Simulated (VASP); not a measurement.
Set up this calculation in VASP 6.6.1, as the native input.

```
Task                   : single point
Functional             : LDA
Potentials or basis    : VASP PAW LDA potentials, release 64 (Mg, O)
Cutoff                 : 520 eV
k mesh                 : 9 × 9 × 1
Occupations            : gaussian, width 0.02 eV
Spin                   : no spin polarisation
Dipole correction      : yes
Further INCAR settings : ALGO = Normal; EDIFF = 1e-06; NBANDS = 11; NELMDL = -8
```

The structure of MgO lies in POSCAR:

```
MgO
1.0
    3.1660000000      0.0000000000      0.0000000000
   -1.5830000000      2.7418364284      0.0000000000
    0.0000000000      0.0000000000     28.0000000000
Mg O
1 1
Direct
    0.3333333333      0.6666666667      0.5051071429
    0.6666666667      0.3333333333      0.4948928571
```

One way to write it, as run:

INCAR

```
SYSTEM = MgO
PREC = Accurate
ENCUT = 520
EDIFF = 1E-6
ISMEAR = 0
SIGMA = 0.02
LREAL = .FALSE.
LASPH = .TRUE.
NELM = 120
ALGO = Normal
ISIF = 2
LWAVE = .FALSE.
LCHARG = .FALSE.
LDIPOL = .TRUE.
IDIPOL = 3
DIPOL = 0.5 0.5 0.500
NBANDS = 11
GGA_COMPAT = .FALSE.
NELMDL = -8
```

KPOINTS

```
Automatic mesh
0
G
  9 9 1
  0 0 0
```

Potentials or basis: VASP PAW LDA potentials, release 64 (Mg, O).

Command:

```console
$ cat potpaw_LDA.64/Mg/POTCAR potpaw_LDA.64/O/POTCAR > POTCAR
$ mpirun -np 1 vasp_std > vasp.out
```

Results of the run:

| Item | Value |
| --- | --- |
| Largest force | 1.324 eV/Å |
| Band gap on the k mesh | 2.82 eV, indirect (least direct gap 2.95 eV) |

Run time: 42 s on 1 thread of Intel(R) Xeon(R) Platinum 8175M CPU @ 2.50GHz (Skylake/Cascade Lake) (shared host), peak memory 0.27 GiB.
